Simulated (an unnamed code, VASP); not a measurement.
ZnSnN2 in VASP and in the unnamed code

```
Zn Sn N
1.0
     1.67190    0.96527    5.43666
    -1.67190    0.96527    5.43666
     0.00000   -1.93054    5.43666
Zn Sn N
1 1 2
Direct
  0.00000 0.00000 0.00000
  0.50000 0.50000 0.50000
  0.24294 0.24294 0.24294
  0.75706 0.75706 0.75706
```

Change from the starting cell: hydrostatic strain +5.6%.

Alike in both runs: task single point; functional PBE; k mesh 10 × 10 × 10; occupations fermi-dirac, width 0.02 eV; no spin polarisation.

|  | VASP | unnamed code |
| --- | --- | --- |
| version | VASP 6.6.1 | unnamed code |
| potentials or method | VASP PAW PBE potentials, release 64 (Zn, Sn_d, N) | plane waves, PAW |
| plane-wave cutoff (eV) | 520 | 420 |
| valence electrons in the cell | 36 | 36 |

|  | VASP | unnamed code | unnamed code less VASP |
| --- | --- | --- | --- |
| pressure (GPa) | -14.7 | -14.9 | -0.19 |
| traceless stress, the component that is largest in VASP (GPa) | 1.92 | 1.91 | -0.004 |
| rms of the force components (eV/Å) | 0.056 | 0.056 | -0.0001 |

Atom by atom the forces differ by 0.000 eV/Å (rms over components).
